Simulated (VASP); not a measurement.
N: single point with LDA

Crystal: N.

```
N
1.0
     0.00000    1.55381    1.55381
     1.55381    0.00000    1.55381
     1.55381    1.55381    0.00000
N
1
Direct
  0.00000 0.00000 0.00000
```

```
Program                : VASP 6.6.1
Task                   : single point
Functional             : LDA
Potentials or basis    : VASP PAW LDA potentials, release 64 (N)
Cutoff                 : 600 eV
k mesh                 : 10 × 10 × 10
Occupations            : gaussian, width 0.1 eV
Spin                   : no spin polarisation
Dipole correction      : no
Further INCAR settings : ALGO = Normal; EDIFF = 1e-06; NBANDS = 8
```

```
Pressure               : -12.6 GPa
Band gap on the k mesh : zero (an odd number of electrons rules out a gap without spin polarisation)
```

Levels at points of the mesh, in eV from the Fermi level:
| k point | band 1 | band 2 | band 3 | band 4 | band 5 | band 6 |
| --- | --- | --- | --- | --- | --- | --- |
| (0.00, 0.00, 0.00) | -20.08 | 4.00 | 4.00 | 4.00 | 23.59 | 31.79 |
| (0.50, 0.00, 0.00) | -13.13 | -8.33 | 2.81 | 2.81 | 22.19 | 26.47 |
| (0.50, 0.50, 0.00) | -10.53 | -6.85 | 0.06 | 0.06 | 14.88 | 18.47 |

Run time: 2 s on 1 thread of Intel Xeon 8481C (shared host), peak memory 0.1 GiB.

Caveat: the cell stands under tension; an odd number of electrons without spin polarisation forces a metal; a magnetic or distorted state may lie lower.
